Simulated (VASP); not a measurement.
# HfMo (Cmmm) in VASP: single point with PBE

Aim: the single point of HfMo with PBE.

All numbers are computed with VASP 6.6.1; they aren't measurements. Logs are shortened: lines on timing, memory, paths and dates and some standing lists are left out, and cuts for length are marked.

## 1. The cell of the first run

It takes space group Cmmm (No. 65, orthorhombic). The conventional cell has a = 3.342 Å, b = 4.945 Å, c = 4.447 Å, α = 90.00°, β = 90.00°, γ = 90.00°. Within 3.7 Å of Hf (site symmetry mmm) lie 8 Mo at 2.78 to 3.33 Å and 6 Hf at 2.98 to 3.34 Å. Within 3.7 Å of Mo (site symmetry mmm) lie 8 Hf at 2.78 to 3.33 Å and 6 Mo at 2.98 to 3.34 Å.

## 2. Single point, PBE, collinear spin

Contents of POSCAR:

```
HfMo
1.0
    1.6712035000     -2.4724670000      0.0000000000
    1.6712035000      2.4724670000      0.0000000000
    0.0000000000      0.0000000000      4.4470110000
Hf Mo
1 1
Direct
    0.0000000000      0.0000000000      0.0000000000
    0.5000000000      0.5000000000      0.5000000000
```

Contents of INCAR.step1:

```
SYSTEM = HfMo
ALGO     = Normal         ! electronic algorithm
EDIFF    = 1E-6           ! SCF threshold, eV
ENCUT    = 520            ! plane-wave cutoff, eV
GGA      = PE             ! functional
ISIF     = 2              ! what is computed and relaxed
ISMEAR   = -1             ! smearing method
ISPIN    = 2              ! spin polarisation
LASPH    = .True.         ! aspherical terms in the spheres
LCHARG   = .True.         ! write CHGCAR
LMAXMIX  = 4              ! l up to which the mixer works
LREAL    = .False.        ! projectors in reciprocal space
LWAVE    = .False.        ! write WAVECAR
MAGMOM   = 0.6 1.5        ! initial moments
NBANDS   = 23             ! bands
NELM     = 150            ! most SCF steps
PREC     = Accurate       ! precision mode
SIGMA    = 0.05           ! smearing width, eV
```

Contents of KPOINTS.step1:

```
k-points
0
Gamma
  10 10 7
  0 0 0
```

Contents of INCAR.step2:

```
SYSTEM = HfMo
ALGO     = Normal         ! electronic algorithm
EDIFF    = 1E-6           ! SCF threshold, eV
ENCUT    = 520            ! plane-wave cutoff, eV
GGA      = PE             ! functional
ICHARG   = 11             ! starting density
ISIF     = 2              ! what is computed and relaxed
ISMEAR   = -5             ! smearing method
ISPIN    = 2              ! spin polarisation
LASPH    = .True.         ! aspherical terms in the spheres
LCHARG   = .False.        ! write CHGCAR
LMAXMIX  = 4              ! l up to which the mixer works
LORBIT   = 10             ! projections on sites
LREAL    = .False.        ! projectors in reciprocal space
LWAVE    = .False.        ! write WAVECAR
MAGMOM   = 0.6 1.5        ! initial moments
NBANDS   = 23             ! bands
NEDOS    = 2001           ! points of the DOS
NELM     = 150            ! most SCF steps
PREC     = Accurate       ! precision mode
SIGMA    = 0.05           ! smearing width, eV
```

Contents of KPOINTS.step2:

```
k-points
0
Gamma
  15 15 11
  0 0 0
```

Potentials or basis: VASP PAW PBE potentials, release 64 (Hf_pv, Mo_sv).

Command:

```console
cat potpaw_PBE.64/Hf_pv/POTCAR potpaw_PBE.64/Mo_sv/POTCAR > POTCAR
cp INCAR.step1 INCAR
cp KPOINTS.step1 KPOINTS
mpirun -np 1 vasp_std > vasp.out
cp INCAR.step2 INCAR
cp KPOINTS.step2 KPOINTS
mpirun -np 1 vasp_std > vasp.out
```

OUTCAR:

```text
SYSTEM = HfMo
   EDIFF = 1E-6
   ENCUT = 520
   GGA = PE
   ICHARG = 11
   ISIF = 2
   ISMEAR = -5
   ISPIN = 2
   LASPH = .True.
   LORBIT = 10
   LREAL = .False.
   NELM = 150
   PREC = Accurate

 ion  position               nearest neighbor table
   1  0.000  0.000  0.000-   2 2.78   2 2.78   2 2.78   2 2.78   2 3.33   2 3.33   2 3.33   2 3.33

   2  0.500  0.500  0.500-   1 2.78   1 2.78   1 2.78   1 2.78   1 3.33   1 3.33   1 3.33   1 3.33

  LATTYP: Found a base centered orthorhombic cell.
 ALAT       =     3.3424070000
 B/A-ratio  =     1.4794529810
 C/A-ratio  =     1.3304815960

  Lattice vectors:

 A1 = (   1.6712035000,  -2.4724670000,   0.0000000000)
 A2 = (   1.6712035000,   2.4724670000,   0.0000000000)
 A3 = (   0.0000000000,   0.0000000000,   4.4470110000)

Analysis of symmetry for initial positions (statically):
=====================================================================
 Subroutine PRICEL returns:
 Original cell was already a primitive cell.

 Routine SETGRP: Setting up the symmetry group for a
 base centered orthorhombic supercell.

 Subroutine GETGRP returns: Found  8 space group operations
 (whereof  8 operations were pure point group operations)
 out of a pool of  8 trial point group operations.

The static configuration has the point symmetry D_2h.

Analysis of symmetry for dynamics (positions and initial velocities):
=====================================================================
 Subroutine PRICEL returns:
 Original cell was already a primitive cell.

 Routine SETGRP: Setting up the symmetry group for a
 base centered orthorhombic supercell.

 Subroutine GETGRP returns: Found  8 space group operations
 (whereof  8 operations were pure point group operations)
 out of a pool of  8 trial point group operations.

The dynamic configuration has the point symmetry D_2h.

Analysis of structural, dynamic, and magnetic symmetry:
=====================================================================
 Subroutine PRICEL returns:
 Original cell was already a primitive cell.

 Routine SETGRP: Setting up the symmetry group for a
 base centered orthorhombic supercell.

 Subroutine GETGRP returns: Found  8 space group operations
 (whereof  8 operations were pure point group operations)
 out of a pool of  8 trial point group operations.

The overall configuration has the point symmetry D_2h.

 Subroutine INISYM returns: Found  8 space group operations
 (whereof  8 operations are pure point group operations),
 and found     1 'primitive' translations

----------------------------------------------------------------------------------------

                                     Primitive cell

  volume of cell :      36.7501

  direct lattice vectors                    reciprocal lattice vectors
     1.671203500 -2.472467000  0.000000000     0.299185587 -0.202227168  0.000000000
     1.671203500  2.472467000  0.000000000     0.299185587  0.202227168  0.000000000
     0.000000000  0.000000000  4.447011000     0.000000000  0.000000000  0.224870143

  length of vectors
     2.984294591  2.984294591  4.447011000     0.361120261  0.361120261  0.224870143

  position of ions in fractional coordinates (direct lattice)
     0.000000000  0.000000000  0.000000000
     0.500000000  0.500000000  0.500000000

  ion indices of the primitive-cell ions
   primitive index   ion index
                 1           1
                 2           2

----------------------------------------------------------------------------------------

 KPOINTS: k-points

Automatic generation of k-mesh.
 Grid dimensions read from file:
 generate k-points for:   15   15   11

 Generating k-lattice:

  Cartesian coordinates                     Fractional coordinates (reciprocal lattice)
     0.019945706 -0.013481811  0.000000000     0.066666667  0.000000000  0.000000000
     0.019945706  0.013481811  0.000000000     0.000000000  0.066666667  0.000000000
     0.000000000  0.000000000  0.020442740     0.000000000  0.000000000  0.090909091

  Length of vectors
     0.024074684  0.024074684  0.020442740

  Shift w.r.t. Gamma in fractional coordinates (k-lattice)
     0.000000000  0.000000000  0.000000000

 TETIRR: Found   3719 inequivalent tetrahedra from    14850

 Subroutine IBZKPT returns following result:
 ===========================================

 Found    384 irreducible k-points:

 Following reciprocal coordinates:
            Coordinates               Weight
  0.000000  0.000000  0.000000      1.000000
  0.066667  0.000000  0.000000      4.000000
  0.133333  0.000000  0.000000      4.000000
  0.200000  0.000000  0.000000      4.000000
  0.266667  0.000000  0.000000      4.000000
  0.333333  0.000000  0.000000      4.000000
[... 16 lines left out ...]
  0.133333  0.133333  0.000000      2.000000
  0.200000  0.133333  0.000000      4.000000
 [... further k-points ...]
   k-points           NKPTS =    384   k-points in BZ     NKDIM =    384   number of bands    NBANDS=     23
   number of dos      NEDOS =   2001   number of ions     NIONS =      2
   total plane-waves  NPLWV =  20736
   dimension x,y,z NGX =    24 NGY =   24 NGZ =   36
   dimension x,y,z NGXF=    48 NGYF=   48 NGZF=   72
   ions per type =               1   1
   NGX,Y,Z   is equivalent  to a cutoff of  13.37, 13.37, 13.46 a.u.
   NGXF,Y,Z  is equivalent  to a cutoff of  26.74, 26.74, 26.92 a.u.
 SYSTEM =  HfMo
   PREC   = accura    normal or accurate (medium, high low for compatibility)
   ISTART =      0    job   : 0-new  1-cont  2-samecut
   ICHARG =     11    charge: 1-file 2-atom 10-const
   ISPIN  =      2    spin polarized calculation?
   LNONCOLLINEAR =      F non collinear calculations
   LSORBIT =      F    spin-orbit coupling
   LASPH  =      T    aspherical Exc in radial PAW
   ENCUT  =  520.0 eV  38.22 Ry    6.18 a.u.   5.55  5.55  8.27*2*pi/ulx,y,z
   NELM   =    150;   NELMIN=  2; NELMDL=  0     # of ELM steps
   EDIFF  = 0.1E-05   stopping-criterion for ELM
   LREAL  =      F    real-space projection
   EDIFFG = 0.1E-04   stopping-criterion for IOM
   NSW    =      0    number of steps for IOM
   IBRION =     -1    ionic relax: 0-MD 1-quasi-New 2-CG
   NFREE  =      0    steps in history (QN), initial steepest desc. (CG)
   ISIF   =      2    stress and relaxation
   ISYM   =      2    0-nonsym 1-usesym 2-fastsym
   POTIM  = 0.5000    time-step for ionic-motion
   TEBEG  =    0.0;   TEEND  =   0.0 temperature during run
   PSTRESS=    0.0 pullay stress
   NELECT =      24.0000    total number of electrons
   NUPDOWN=      -1.0000    fix difference up-down
   EMIN   =  10.00;   EMAX   =-10.00  energy-range for DOS
   EFERMI =   0.00;   METHOD = LEGACY
   ISMEAR =    -5;   SIGMA  =   0.05  broadening in eV -4-tet -1-fermi 0-gaus
   EFERMI_NEDOS =   21; number of points for ismear=-14 and -15
   IALGO  =     38    algorithm
   IMIX   =      4    mixing-type and parameters
     AMIX     =   0.40;   BMIX     =  1.00
     AMIX_MAG =   1.60;   BMIX_MAG =  1.00
  volume/ion in A,a.u.               =      18.38       124.00
  Fermi-wavevector in a.u.,A,eV,Ry     =   1.420341  2.684055 27.447958  2.017368
  Thomas-Fermi vector in A             =   2.541266
   LORBIT       =     10    0 simple, 1 ext, 2 COOP (PROOUT), +10 PAW based schemes
   GGA     = PE    functional components
   LHFCALC =     F    Hartree Fock is set to
   AEXX    =    0.0000 exact exchange contribution
   IVDW    =     0    specifies the selected vdW correction
   LEPSILON=     F    determine dielectric tensor
   LRPA    =     F    only Hartree local field effects (RPA)
 spin polarized calculation
 Fermi weights with tetrahedron method with Bloechl corrections
  energy-cutoff  :      520.00
  volume of cell :       36.75
 maximum number of plane-waves:      1015

 number of electron      23.9999998 magnetization       0.0000409

 Free energy of the ion-electron system (eV)
  ---------------------------------------------------
  ext. energy  EPLUGINS =         0.00000000
  ---------------------------------------------------
  free energy    TOTEN  =       -20.69233593 eV

  energy without entropy =      -20.69233593  energy(sigma->0) =      -20.69233593

 E-fermi :   7.8171     XC(G=0): -12.3334

 val. band max:        7.9036582806   @ k =   0.2667   0.1333   0.0000
 cond. band min:       7.7752017818   @ k =  -0.4000   0.1333   0.1818
 fundamental gap:     -0.1284564988
 Fermi energy:         7.8171095551

 spin component 1

 k-point     1 :       0.0000    0.0000    0.0000
  band No.  band energies     occupation
      1     -52.4749      1.00000
      2     -26.6526      1.00000
      3     -26.3775      1.00000
      4     -26.3017      1.00000
      5     -21.9128      1.00000
      6     -21.7045      1.00000
[... 15 lines left out ...]
     22      21.5752      0.00000
     23      21.6288      0.00000

 k-point     2 :       0.0667    0.0000    0.0000
  band No.  band energies     occupation
      1     -52.4729      1.00000
      2     -26.6469      1.00000
      3     -26.3888      1.00000
      4     -26.3120      1.00000
      5     -21.9139      1.00000
      6     -21.7287      1.00000
[... 15 lines left out ...]
     22      21.5707      0.00000
     23      21.8834      0.00000
[... 544 lines left out ...]
     22      21.5622      0.00000
     23      22.4414      0.00000

 k-point    24 :       0.2000    0.1333    0.0000
  band No.  band energies     occupation
      1     -52.4486      1.00000
      2     -26.5678      1.00000
      3     -26.5406      1.00000
      4     -26.4193      1.00000
      5     -22.0500      1.00000
      6     -21.9460      1.00000
[... 15 lines left out ...]
     22      21.5574      0.00000
     23      21.7683      0.00000

 [... further k-points ...]

 spin component 2

 k-point     1 :       0.0000    0.0000    0.0000
  band No.  band energies     occupation
      1     -52.4750      1.00000
      2     -26.6527      1.00000
      3     -26.3776      1.00000
      4     -26.3017      1.00000
      5     -21.9128      1.00000
      6     -21.7045      1.00000
[... 15 lines left out ...]
     22      21.5752      0.00000
     23      21.6288      0.00000

 k-point     2 :       0.0667    0.0000    0.0000
  band No.  band energies     occupation
      1     -52.4729      1.00000
      2     -26.6469      1.00000
      3     -26.3889      1.00000
      4     -26.3120      1.00000
      5     -21.9139      1.00000
      6     -21.7287      1.00000
[... 15 lines left out ...]
     22      21.5708      0.00000
     23      21.8834      0.00000
[... 544 lines left out ...]
     22      21.5622      0.00000
     23      22.4415      0.00000

 k-point    24 :       0.2000    0.1333    0.0000
  band No.  band energies     occupation
      1     -52.4486      1.00000
      2     -26.5678      1.00000
      3     -26.5407      1.00000
      4     -26.4194      1.00000
      5     -22.0500      1.00000
      6     -21.9460      1.00000
[... 15 lines left out ...]
     22      21.5574      0.00000
     23      21.7683      0.00000

 [... further k-points ...]

------------------------ aborting loop because EDIFF is reached ----------------------------------------

  FORCE on cell =-STRESS in cart. coord.  units (eV):
  Direction    XX          YY          ZZ          XY          YZ          ZX
  --------------------------------------------------------------------------------------
  -------------------------------------------------------------------------------------
  Total        0.0452168     -0.2898905     -0.0294955     -0.0000000      0.0000000      0.0000000
  in kB        1.9712981    -12.6382373     -1.2859036     -0.0000000      0.0000000      0.0000000
  external PRESSURE =      -3.9842809 kB  Pullay stress =       0.0000000 kB

 VOLUME and BASIS-vectors are now :
 -----------------------------------------------------------------------------
  energy-cutoff  :      520.00
  volume of cell :       36.75
      direct lattice vectors                 reciprocal lattice vectors
     1.671203500 -2.472467000  0.000000000     0.299185587 -0.202227168  0.000000000
     1.671203500  2.472467000  0.000000000     0.299185587  0.202227168  0.000000000
     0.000000000  0.000000000  4.447011000     0.000000000  0.000000000  0.224870143

 POSITION                                       TOTAL-FORCE (eV/Angst)
 -----------------------------------------------------------------------------------
      0.00000      0.00000      0.00000         0.000000      0.000000      0.000000
      1.67120      0.00000      2.22351        -0.000000     -0.000000      0.000000
 -----------------------------------------------------------------------------------
    total drift:                                0.000000      0.000000     -0.000000

  FREE ENERGIE OF THE ION-ELECTRON SYSTEM (eV)
  ---------------------------------------------------
  free  energy   TOTEN  =       -20.6923359313 eV

  energy  without entropy=      -20.6923359313  energy(sigma->0) =      -20.69233593

 total charge

# of ion       s       p       d       tot
------------------------------------------
    1        0.406   6.466   1.736   8.608
    2        2.351   6.120   3.959  12.430
--------------------------------------------------
tot          2.757  12.586   5.695  21.038

 magnetization (x)

# of ion       s       p       d       tot
------------------------------------------
    1        0.000   0.000   0.000   0.000
    2       -0.000   0.000  -0.000  -0.000
--------------------------------------------------
tot          0.000   0.000   0.000   0.000
```

Wall time 3.3 min (1 thread of Intel Xeon 6975P-C (Granite Rapids), shared host); peak memory 0.56 GiB.

What came out:

```
Net moment                                            : 0.00 μB per cell
Valence electrons inside the program's atomic spheres : Hf 8.61; Mo 12.43
```

Caveat: spin-orbit coupling is left out, which moves the levels of the heavy elements.
